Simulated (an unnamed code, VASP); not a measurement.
One calculation of AlNi3, two programs

```xyz
4
Lattice="0.0000 2.8019 2.8019 2.8019 0.0000 2.8019 2.8019 2.8019 0.0000" Properties=species:S:1:pos:R:3 pbc="T T T"
Al    2.8019    2.8019    2.8019
Ni    1.4009    1.4009    1.4009
Ni    0.0000    0.0000    0.0000
Ni    4.2028    4.2028    4.2028
```

Alike in both runs: task single point; functional PBEsol; k mesh 22 × 22 × 22; occupations gaussian, width 0.1 eV; no spin polarisation.

|  | VASP | unnamed code |
| --- | --- | --- |
| version | VASP 6.6.1 | unnamed code |
| potentials or method | VASP PAW PBE potentials, release 64 (Al, Ni) | scalar-relativistic, plane waves, PAW |
| plane-wave cutoff (eV) | 520 | 420 |
| valence electrons in the cell | 33 | 57 |

```tsv
	VASP	unnamed code	unnamed code less VASP
gap on the k mesh at the Fermi level (eV)	none	none	-
pressure (GPa)	-0.6	-0.7	-0.09
```

VASP's potentials were made for PBE, not for PBEsol. A gap of «none» marks a metal or a gap that the smearing closes. With one functional, cell and mesh, what is left measures potentials, basis and numerics. VASP's potentials hold 33 valence electrons a cell and the unnamed code's 57, so a difference there can come from the potentials and not from the codes.

Cost of the runs:

- unnamed code: 41 s of wall time on 1 thread of an Intel Xeon at 2.5 GHz (Skylake/Cascade Lake), started by `dft run input.yaml --threads 1 --pin off --max-ram 2560MiB --backend cpu --events-out ev --progress --plain --runs-dir out`.

Each time is that of a single run on a shared host, so it is rough. A run may also have computed things that aren't shown. The unnamed code was a development build.
